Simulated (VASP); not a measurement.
The system is KLi.

```
CELL_PARAMETERS angstrom
0.00000 2.91463 2.91463
2.91463 0.00000 2.91463
2.91463 2.91463 0.00000
ATOMIC_POSITIONS crystal
K 0.00000 0.00000 0.00000
Li 0.50000 0.50000 0.50000
```

```yaml
Program: VASP 6.6.1
Task: relaxation of cell and atoms
Functional: PBE
Potentials_or_basis: VASP PAW PBE potentials, release 64 (K_sv, Li_sv)
Cutoff: 750 eV
k_mesh: 6 × 6 × 6
Occupations: gaussian, width 0.1 eV
Spin: no spin polarisation
```

At the start: pressure 11.4 GPa; volume 24.76 Å³/atom.

Where does the relaxation end?

Over 5 steps the energy falls by 531.5 meV/atom and the volume is 49.92 Å³/atom (+101.6 %); space group Fm-3m (No. 225, to 0.1 Å) before and after.

The path:
```
step  energy change (eV)  largest force (eV/Å)  pressure (GPa)  volume (Å³)
   1              0.0000                0.0000           11.35        49.52
   2             -0.6510                0.0000            4.86        63.19
   3             -0.9949                0.0000            1.39        82.69
   4             -0.8966                0.0000           -1.42       132.98
   5             -1.0629                0.0000            0.01        99.83
```

Final structure:
```
CELL_PARAMETERS angstrom
0.00000 3.68199 3.68199
3.68199 0.00000 3.68199
3.68199 3.68199 0.00000
ATOMIC_POSITIONS crystal
K 0.00000 0.00000 0.00000
Li 0.50000 0.50000 0.50000
```

Caveat: the volume moved by over 15 % at a fixed basis, so the end points are rough.

Run time: the PBE cell relaxation behind this (2 atoms in its input) needed 94 s of wall time on one MPI rank of Intel Xeon (Emerald Rapids). Command: `mpirun -np 1 vasp_std > vasp.out`. The host was shared with other jobs.
